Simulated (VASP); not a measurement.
Write the native input for VASP 6.6.1 that does the following.

```yaml
Task: single point
Functional: LDA
Potentials_or_basis: VASP PAW LDA potentials, release 64 (Ti_sv, S)
Cutoff: 500 eV
k_mesh: 9 × 9 × 5
Occupations: fermi-dirac, width 0.05 eV
Spin: no spin polarisation
Dipole_correction: no
Further_INCAR_settings: ALGO = Normal; EDIFF = 1e-06; NBANDS = 19
```

The structure of TiS2 lies in POSCAR:

```
TiS2
1.0
    3.3423478029      0.0000000000      0.0000000000
   -1.6711739015      2.8945581056      0.0000000000
    0.0000000000      0.0000000000      5.5787428891
Ti S
1 2
Direct
    0.0000000000      0.0000000000      0.0000000000
    0.6666666667      0.3333333333      0.7500000000
    0.3333333333      0.6666666667      0.2500000000
```

This cell differs from its parent crystal: volume scaled by 0.94.

One way to write it, as run:

INCAR

```
PREC = Accurate
ENCUT = 500
EDIFF = 1E-6
ISMEAR = -1
SIGMA = 0.05
LREAL = F
LASPH = T
NELM = 120
ALGO = Normal
ISIF = 2
LWAVE = F
LCHARG = F
NBANDS = 19
GGA_COMPAT = F
```

KPOINTS

```
regular mesh
0
Gamma
  9 9 5
```

Potentials or basis: VASP PAW LDA potentials, release 64 (Ti_sv, S).

The run is started by

```sh
$ cat potpaw_LDA.64/Ti_sv/POTCAR potpaw_LDA.64/S/POTCAR > POTCAR
$ mpirun -np 1 vasp_std > vasp.out
```

It gave:

The pressure is -0.2 GPa, the largest force is 0.296 eV/Å and the band gap on the k mesh is zero (band 12 reaches 6.13 eV, above the bottom of band 13 at 5.82 eV).

It took 33 s on 1 thread of Intel Xeon 6975P-C, with other jobs on the host, peak memory 0.17 GiB.
